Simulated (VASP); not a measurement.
Set up this calculation in VASP 6.6.1, as the native input.

```yaml
Task: single point
Functional: PBEsol
Potentials_or_basis: VASP PAW PBE potentials, release 64 (Al, N)
Cutoff: 520 eV
k_mesh: 12 × 12 × 1
Occupations: gaussian, width 0.1 eV
Spin: no spin polarisation
Dipole_correction: yes
Further_INCAR_settings: ALGO = Normal; EDIFF = 1e-06; NBANDS = 27
```

The structure of Al9N lies in POSCAR:

```
Al9N
1.0
    2.8360890834      0.0000000000      0.0000000000
   -1.4180445417      2.4561251936      0.0000000000
    0.0000000000      0.0000000000     34.1378324787
Al N
9 1
Direct
    0.3333333333      0.6666666667      0.1171720554
    0.0000000000      0.0000000000      0.1854391565
    0.6666666667      0.3333333333      0.2537062577
    0.0000000000      0.0000000000      0.3219733588
    0.3333333333      0.6666666667      0.3896661213
    0.0000000000      0.0000000000      0.4573304602
    0.6666666667      0.3333333333      0.5260691494
    0.0000000000      0.0000000000      0.5941774940
    0.3333333333      0.6666666667      0.6631303406
    1.0000000000      1.0000000000      0.6737672956
```

The input as run:

INCAR

```
SYSTEM = Al9N
PREC = Accurate
ENCUT = 520
EDIFF = 1E-6
ISMEAR = 0
SIGMA = 0.1
LREAL = .False.
LASPH = .True.
NELM = 80
ALGO = Normal
ISIF = 2
LWAVE = .False.
LCHARG = .False.
LDIPOL = .True.
IDIPOL = 3
DIPOL = 0.5 0.5 0.418
GGA = PS
NBANDS = 27
```

KPOINTS

```
Automatic mesh
0
Gamma
  12 12 1
  0 0 0
```

Potentials or basis: VASP PAW PBE potentials, release 64 (Al, N).

Command:

```bash
$ cat potpaw_PBE.64/Al/POTCAR potpaw_PBE.64/N/POTCAR > POTCAR
$ mpirun -np 1 vasp_std > vasp.out
```

It gave:

```json
{
 "Largest force": "0.194 eV/Å",
 "Band gap on the k mesh": "zero (bands 16 and 17 overlap by 3.28 eV)"
}
```

Caveat: the PAW data sets were made with another functional, which shifts forces and pressure a little.

It took 6.1 min on 1 thread of Intel(R) Xeon(R) Platinum 8259CL CPU @ 2.50GHz (Skylake/Cascade Lake), with other jobs on the host, peak memory 0.4 GiB.
